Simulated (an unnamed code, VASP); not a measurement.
# SiO2: VASP beside the unnamed code

```
Si O
1.0
     7.08175    0.00000    0.00000
     0.00000    7.08175    0.00000
     0.00000    0.00000    7.08175
Si O
8 16
Direct
  0.97798 0.52202 0.47798
  0.52202 0.47798 0.97798
  0.47798 0.97798 0.52202
  0.02202 0.02202 0.02202
  0.71676 0.78324 0.21676
  0.78324 0.21676 0.71676
  0.21676 0.71676 0.78324
  0.28324 0.28324 0.28324
  0.86084 0.33646 0.53936
  0.36084 0.16354 0.46064
  0.13916 0.83646 0.96064
  0.16354 0.46064 0.36084
  0.96064 0.13916 0.83646
  0.46064 0.36084 0.16354
  0.33646 0.53936 0.86084
  0.53936 0.86084 0.33646
  0.15244 0.15244 0.15244
  0.34756 0.84756 0.65244
  0.65244 0.34756 0.84756
  0.84756 0.65244 0.34756
  0.63916 0.66354 0.03936
  0.03936 0.63916 0.66354
  0.66354 0.03936 0.63916
  0.83646 0.96064 0.13916
```

Alike in both runs: task relaxation of the atoms; functional PBE; k mesh 4 × 4 × 4; occupations fermi-dirac, width 0.01 eV; no spin polarisation.

```csv
,VASP,unnamed code
version,VASP 6.6.1,unnamed code
potentials or method,"VASP PAW PBE potentials, release 64 (Si, O)","plane-wave PAW, scalar-relativistic"
plane-wave cutoff (eV),520,420
valence electrons in the cell,128,128
```

|  | VASP | unnamed code | unnamed code less VASP |
| --- | --- | --- | --- |
| gap on the k mesh at the Fermi level, each at its own relaxed structure (eV) | 5.74 | 5.75 | +0.007 |

The unnamed code's warnings: stress scf threshold loose.

Cost of the runs:

|  | VASP | unnamed code |
| --- | --- | --- |
| wall time | not given | 41 s |
| run on | 4 cores (one MPI rank each) | 4 threads |
| processor | Intel Xeon Platinum 8488C (Sapphire Rapids) | Arm Neoverse V2 |
| launch command | `mpirun -np 4 vasp_std > vasp.out` | `dft run input.yaml --threads 4 --pin off --max-ram 8192MiB --backend cpu --events-out ev --progress --plain --runs-dir out` |

Each run was timed once on a shared host, so it is rough. The unnamed code's time covers its whole relaxation, of 5 steps. The unnamed code was a development build.
